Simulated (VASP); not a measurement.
# Na (P6_3/mmc) in VASP: further runs

The runs below take Na through single point, with r2SCAN.

Program: VASP 6.6.1. These are calculated values, not measurements. Logs are shortened: lines on timing, memory, paths and dates and some standing lists are left out, and cuts for length are marked.

## (1) The cell of the first run

The structure is hexagonal, space group P6_3/mmc (No. 194). The conventional cell has a = 3.187 Å, b = 3.187 Å, c = 10.410 Å, α = 90.00°, β = 90.00°, γ = 120.00°. Na (site symmetry -3m) has 12 Na at 3.19 Å within 4.2 Å. Na (site symmetry -6m2) has 12 Na at 3.19 Å within 4.2 Å.

## (2) Single point, r2SCAN

POSCAR

```
Na
1.0
    3.1869303511      0.0000000000      0.0000000000
   -1.5934651755      2.7599626442      0.0000000000
    0.0000000000      0.0000000000     10.4095129558
Na
4
Direct
    0.0000000000      0.0000000000      0.0000000000
    0.0000000000      0.0000000000      0.5000000000
    0.3333333333      0.6666666667      0.2500000000
    0.6666666667      0.3333333333      0.7500000000
```

INCAR.step1

```
PREC = Accurate
ENCUT = 520
ISMEAR = 0
SIGMA = 0.1
LREAL = False
LASPH = True
NELM = 100
NBANDS = 22
GGA = PE
ALGO = Normal
EDIFF = 1E-4
LWAVE = True
LCHARG = False
```

INCAR.step2

```
PREC = Accurate
ENCUT = 520
EDIFF = 1E-6
ISMEAR = 0
SIGMA = 0.1
LREAL = False
LASPH = True
NELM = 100
ALGO = Normal
ISIF = 2
LWAVE = False
LCHARG = False
METAGGA = R2SCAN
LMIXTAU = True
NBANDS = 22
ISTART = 1
```

KPOINTS

```
regular mesh
0
Gamma
  6 6 2
```

Potentials or basis: VASP PAW PBE potentials, release 64 (Na_pv).

Launch:

```console
$ cat potpaw_PBE.64/Na_pv/POTCAR > POTCAR
$ cp INCAR.step1 INCAR
$ mpirun -np 1 vasp_std > vasp.out
$ cp INCAR.step2 INCAR
$ mpirun -np 1 vasp_std > vasp.out
```

OUTCAR:

```text
PREC = Accurate
   ENCUT = 520
   EDIFF = 1E-6
   ISMEAR = 0
   LREAL = False
   LASPH = True
   NELM = 100
   ISIF = 2
   METAGGA = R2SCAN
   ISTART = 1

 ion  position               nearest neighbor table
   1  0.000  0.000  0.000-
   2  0.000  0.000  0.500-
   3  0.333  0.667  0.250-
   4  0.667  0.333  0.750-

  LATTYP: Found a hexagonal cell.
 ALAT       =     3.1869303511
 C/A-ratio  =     3.2663132887

  Lattice vectors:

 A1 = (   3.1869303511,   0.0000000000,   0.0000000000)
 A2 = (  -1.5934651755,   2.7599626442,   0.0000000000)
 A3 = (   0.0000000000,   0.0000000000,  10.4095129558)

Analysis of symmetry for initial positions (statically):
=====================================================================
 Subroutine PRICEL returns:
 Original cell was already a primitive cell.

 Routine SETGRP: Setting up the symmetry group for a
 hexagonal supercell.

 Subroutine GETGRP returns: Found 24 space group operations
 (whereof 12 operations were pure point group operations)
 out of a pool of 24 trial point group operations.

The static configuration has the point symmetry D_3d.
 The point group associated with its full space group is D_6h.

Analysis of symmetry for dynamics (positions and initial velocities):
=====================================================================
 Subroutine PRICEL returns:
 Original cell was already a primitive cell.

 Routine SETGRP: Setting up the symmetry group for a
 hexagonal supercell.

 Subroutine GETGRP returns: Found 24 space group operations
 (whereof 12 operations were pure point group operations)
 out of a pool of 24 trial point group operations.

The dynamic configuration has the point symmetry D_3d.
 The point group associated with its full space group is D_6h.

 Subroutine INISYM returns: Found 24 space group operations
 (whereof 12 operations are pure point group operations),
 and found     1 'primitive' translations

----------------------------------------------------------------------------------------

                                     Primitive cell

  volume of cell :      91.5601

  direct lattice vectors                    reciprocal lattice vectors
     3.186930351  0.000000000  0.000000000     0.313781567  0.181161872  0.000000000
    -1.593465175  2.759962644  0.000000000     0.000000000  0.362323745  0.000000000
     0.000000000  0.000000000 10.409512956     0.000000000  0.000000000  0.096065974

  length of vectors
     3.186930351  3.186930351 10.409512956     0.362323745  0.362323745  0.096065974

  position of ions in fractional coordinates (direct lattice)
     0.000000000  0.000000000  0.000000000
     0.000000000  0.000000000  0.500000000
     0.333333333  0.666666667  0.250000000
     0.666666667  0.333333333  0.750000000

  ion indices of the primitive-cell ions
   primitive index   ion index
                 1           1
                 2           2
                 3           3
                 4           4

----------------------------------------------------------------------------------------

 KPOINTS: regular mesh

Automatic generation of k-mesh.
 Grid dimensions read from file:
 generate k-points for:    6    6    2

 Generating k-lattice:

  Cartesian coordinates                     Fractional coordinates (reciprocal lattice)
     0.052296928  0.030193645  0.000000000     0.166666667  0.000000000  0.000000000
     0.000000000  0.060387291  0.000000000     0.000000000  0.166666667  0.000000000
     0.000000000  0.000000000  0.048032987     0.000000000  0.000000000  0.500000000

  Length of vectors
     0.060387291  0.060387291  0.048032987

  Shift w.r.t. Gamma in fractional coordinates (k-lattice)
     0.000000000  0.000000000  0.000000000

 Subroutine IBZKPT returns following result:
 ===========================================

 Found     14 irreducible k-points:

 Following reciprocal coordinates:
            Coordinates               Weight
  0.000000  0.000000  0.000000      1.000000
  0.166667 -0.000000  0.000000      6.000000
  0.333333  0.000000  0.000000      6.000000
  0.500000  0.000000  0.000000      3.000000
  0.166667  0.166667  0.000000      6.000000
  0.333333  0.166667  0.000000     12.000000
  0.333333  0.333333  0.000000      2.000000
  0.000000  0.000000  0.500000      1.000000
  0.166667 -0.000000  0.500000      6.000000
  0.333333  0.000000  0.500000      6.000000
  0.500000  0.000000  0.500000      3.000000
  0.166667  0.166667  0.500000      6.000000
  0.333333  0.166667  0.500000     12.000000
  0.333333  0.333333  0.500000      2.000000
   k-points           NKPTS =     14   k-points in BZ     NKDIM =     14   number of bands    NBANDS=     22
   number of dos      NEDOS =    301   number of ions     NIONS =      4
   total plane-waves  NPLWV =  46080
   dimension x,y,z NGX =    24 NGY =   24 NGZ =   80
   dimension x,y,z NGXF=    48 NGYF=   48 NGZF=  160
   ions per type =               4
   NGX,Y,Z   is equivalent  to a cutoff of  12.52, 12.52, 12.78 a.u.
   NGXF,Y,Z  is equivalent  to a cutoff of  25.04, 25.04, 25.55 a.u.
 SYSTEM =  unknown system
   PREC   = accura    normal or accurate (medium, high low for compatibility)
   ISTART =      1    job   : 0-new  1-cont  2-samecut
   ICHARG =      0    charge: 1-file 2-atom 10-const
   ISPIN  =      1    spin polarized calculation?
   LNONCOLLINEAR =      F non collinear calculations
   LSORBIT =      F    spin-orbit coupling
   LASPH  =      T    aspherical Exc in radial PAW
   ENCUT  =  520.0 eV  38.22 Ry    6.18 a.u.   5.93  5.93 19.35*2*pi/ulx,y,z
   NELM   =    100;   NELMIN=  2; NELMDL=  0     # of ELM steps
   EDIFF  = 0.1E-05   stopping-criterion for ELM
   LREAL  =      F    real-space projection
   EDIFFG = 0.1E-04   stopping-criterion for IOM
   NSW    =      0    number of steps for IOM
   IBRION =     -1    ionic relax: 0-MD 1-quasi-New 2-CG
   NFREE  =      0    steps in history (QN), initial steepest desc. (CG)
   ISIF   =      2    stress and relaxation
   ISYM   =      2    0-nonsym 1-usesym 2-fastsym
   POTIM  = 0.5000    time-step for ionic-motion
   TEBEG  =    0.0;   TEEND  =   0.0 temperature during run
   PSTRESS=    0.0 pullay stress
   NELECT =      28.0000    total number of electrons
   NUPDOWN=      -1.0000    fix difference up-down
   EMIN   =  10.00;   EMAX   =-10.00  energy-range for DOS
   EFERMI =   0.00;   METHOD = LEGACY
   ISMEAR =     0;   SIGMA  =   0.10  broadening in eV -4-tet -1-fermi 0-gaus
   EFERMI_NEDOS =   21; number of points for ismear=-14 and -15
   IALGO  =     38    algorithm
   IMIX   =      4    mixing-type and parameters
     AMIX     =   0.40;   BMIX     =  1.00
     AMIX_MAG =   1.60;   BMIX_MAG =  1.00
  volume/ion in A,a.u.               =      22.89       154.47
  Fermi-wavevector in a.u.,A,eV,Ry     =   1.102958  2.084287 16.551695  1.216515
  Thomas-Fermi vector in A             =   2.239408
   LORBIT       =      0    0 simple, 1 ext, 2 COOP (PROOUT), +10 PAW based schemes
   METAGGA = R2SCAN    functional components
   LHFCALC =     F    Hartree Fock is set to
   AEXX    =    0.0000 exact exchange contribution
   IVDW    =     0    specifies the selected vdW correction
   LEPSILON=     F    determine dielectric tensor
   LRPA    =     F    only Hartree local field effects (RPA)
 non-spin polarized calculation
 Gauss-broadening in eV      SIGMA  =   0.10
  energy-cutoff  :      520.00
  volume of cell :       91.56
 maximum number of plane-waves:      2484
 NGX is ok and might be reduce to    24
   NGX = 11   NGY = 11   NGZ = 39

 number of electron      28.0000051 magnetization

 Free energy of the ion-electron system (eV)
  ---------------------------------------------------
  ext. energy  EPLUGINS =         0.00000000
  ---------------------------------------------------
  free energy    TOTEN  =       -13.06297027 eV

  energy without entropy =      -13.05877120  energy(sigma->0) =      -13.06087074

 E-fermi :   1.9912     XC(G=0):  -8.4780

 val. band max:        1.8687630395   @ k =   0.3333   0.1667   0.5000
 cond. band min:       2.4361395902   @ k =   0.1667   0.1667   0.5000
 fundamental gap:      0.5673765507
 Fermi energy:         1.9912102031

 k-point     1 :       0.0000    0.0000    0.0000
  band No.  band energies     occupation
      1     -23.8165      2.00000
      2     -23.7296      2.00000
      3     -23.7288      2.00000
      4     -23.6581      2.00000
      5     -23.6578      2.00000
      6     -23.6477      2.00000
[... 14 lines left out ...]
     21      15.7635      0.00000
     22      16.3966      0.00000

 k-point     2 :       0.1667   -0.0000    0.0000
  band No.  band energies     occupation
      1     -23.8002      2.00000
      2     -23.7363      2.00000
      3     -23.7353      2.00000
      4     -23.6900      2.00000
      5     -23.6754      2.00000
      6     -23.6693      2.00000
[... 14 lines left out ...]
     21      12.2698      0.00000
     22      12.3216      0.00000

 k-point     3 :       0.3333    0.0000    0.0000
  band No.  band energies     occupation
      1     -23.7813      2.00000
      2     -23.7805      2.00000
      3     -23.7546      2.00000
      4     -23.7501      2.00000
      5     -23.7439      2.00000
      6     -23.6885      2.00000
[... 14 lines left out ...]
     21      10.7342      0.00000
     22      10.8975      0.00000
[... 226 lines left out ...]
 k-point    13 :       0.3333    0.1667    0.5000
  band No.  band energies     occupation
      1     -23.7851      2.00000
      2     -23.7851      2.00000
      3     -23.7748      2.00000
      4     -23.7748      2.00000
      5     -23.7171      2.00000
      6     -23.7171      2.00000
[... 14 lines left out ...]
     21       8.4542      0.00000
     22       8.4542      0.00000

 k-point    14 :       0.3333    0.3333    0.5000
  band No.  band energies     occupation
      1     -23.7705      2.00000
      2     -23.7705      2.00000
      3     -23.7616      2.00000
      4     -23.7616      2.00000
      5     -23.7399      2.00000
      6     -23.7399      2.00000
[... 14 lines left out ...]
     21       7.7776      0.00000
     22       7.7776      0.00000

------------------------ aborting loop because EDIFF is reached ----------------------------------------

  FORCE on cell =-STRESS in cart. coord.  units (eV):
  Direction    XX          YY          ZZ          XY          YZ          ZX
  --------------------------------------------------------------------------------------
  -------------------------------------------------------------------------------------
  Total        5.7788889      5.7788889      4.7748995      0.0000000      0.0000000     -0.0000000
  in kB      101.1227195    101.1227195     83.5542661      0.0000000      0.0000000     -0.0000000
  external PRESSURE =      95.2665683 kB  Pullay stress =       0.0000000 kB

 VOLUME and BASIS-vectors are now :
 -----------------------------------------------------------------------------
  energy-cutoff  :      520.00
  volume of cell :       91.56
      direct lattice vectors                 reciprocal lattice vectors
     3.186930351  0.000000000  0.000000000     0.313781567  0.181161872  0.000000000
    -1.593465175  2.759962644  0.000000000     0.000000000  0.362323745  0.000000000
     0.000000000  0.000000000 10.409512956     0.000000000  0.000000000  0.096065974

 POSITION                                       TOTAL-FORCE (eV/Angst)
 -----------------------------------------------------------------------------------
      0.00000      0.00000      0.00000         0.000000      0.000000     -0.000000
      0.00000      0.00000      5.20476         0.000000      0.000000     -0.000000
     -0.00000      1.83998      2.60238        -0.000000      0.000000     -0.000000
      1.59347      0.91999      7.80713         0.000000     -0.000000      0.000000
 -----------------------------------------------------------------------------------
    total drift:                               -0.000000      0.000000     -0.000000

  FREE ENERGIE OF THE ION-ELECTRON SYSTEM (eV)
  ---------------------------------------------------
  free  energy   TOTEN  =       -13.0629702692 eV

  energy  without entropy=      -13.0587712030  energy(sigma->0) =      -13.06087074
```

It took 38 s on 1 thread of Intel Xeon 6975P-C (Granite Rapids), shared host; peak memory 0.21 GiB.

Results:

```
Free energy            : -13.0630 eV
Pressure               : 9.5 GPa
Band gap on the k mesh : zero (band 14 reaches 3.97 eV, above the bottom of band 15 at -0.99 eV)
```

Stress tensor (GPa, compression positive):
```
10.11  0.00  0.00
 0.00 10.11  0.00
 0.00  0.00  8.36
```

Caveat: the k points lie up to 0.38 Å⁻¹ apart; the PAW data sets were made with another functional, which shifts forces and pressure a little.

## (3) Single point, r2SCAN

This run uses another cell than the first one, of 37.89 Å³/atom, 1.656 times its volume.

POSCAR

```
Na
1.0
    3.8125087065      0.0000000000      0.0000000000
   -1.9062543532      3.3017293920      0.0000000000
    0.0000000000      0.0000000000     12.0417125865
Na
4
Direct
    0.0000000000      0.0000000000      0.0000000000
    0.0000000000      0.0000000000      0.5000000000
    0.3333333333      0.6666666667      0.2500000000
    0.6666666667      0.3333333333      0.7500000000
```

INCAR.step1: that of step 2 with these lines changed.

```diff
@@ -6,3 +6,3 @@
 LASPH = True
-NELM = 100
+NELM = 60
 NBANDS = 22
```

INCAR.step2: that of step 2 with these lines changed.

```diff
@@ -7,3 +7,3 @@
 LASPH = True
-NELM = 100
+NELM = 60
 ALGO = Normal
```

KPOINTS

```
Automatic mesh
0
Gamma
  6 6 2
```

Potentials or basis: VASP PAW PBE potentials, release 64 (Na_pv).

Launch:

```console
$ cat potpaw_PBE.64/Na_pv/POTCAR > POTCAR
$ cp INCAR.step1 INCAR
$ mpirun -np 1 vasp_std > vasp.out
$ cp INCAR.step2 INCAR
$ mpirun -np 1 vasp_std > vasp.out
```

Wall time 71 s (1 thread of Intel Xeon 6975P-C (Granite Rapids), shared host); peak memory 0.27 GiB.

The run converged. Its results:

- Free energy: -14.2388 eV
- Pressure: -0.1 GPa
- Band gap on the k mesh: zero (band 14 reaches 1.71 eV, above the bottom of band 15 at -2.02 eV)

Levels at points of the mesh, in eV from the Fermi level:
```csv
k point,band 10,band 11,band 12,band 13,band 14,band 15,band 16,band 17,band 18,band 19
"(0.00, 0.00, 0.00)",-25.86,-25.86,-25.86,-3.28,-2.14,-2.14,0.83,1.52,6.42,6.43
"(0.50, 0.00, 0.00)",-25.87,-25.87,-25.86,0.33,0.45,1.19,1.32,1.74,1.86,4.26
"(0.00, 0.00, 0.50)",-25.86,-25.86,-25.86,-2.99,-2.99,-0.76,-0.76,3.60,3.60,9.59
"(0.50, 0.00, 0.50)",-25.87,-25.87,-25.87,0.54,0.54,0.80,0.80,2.74,2.74,3.00
```

Caveat: the PAW data sets were made with another functional, which shifts forces and pressure a little.
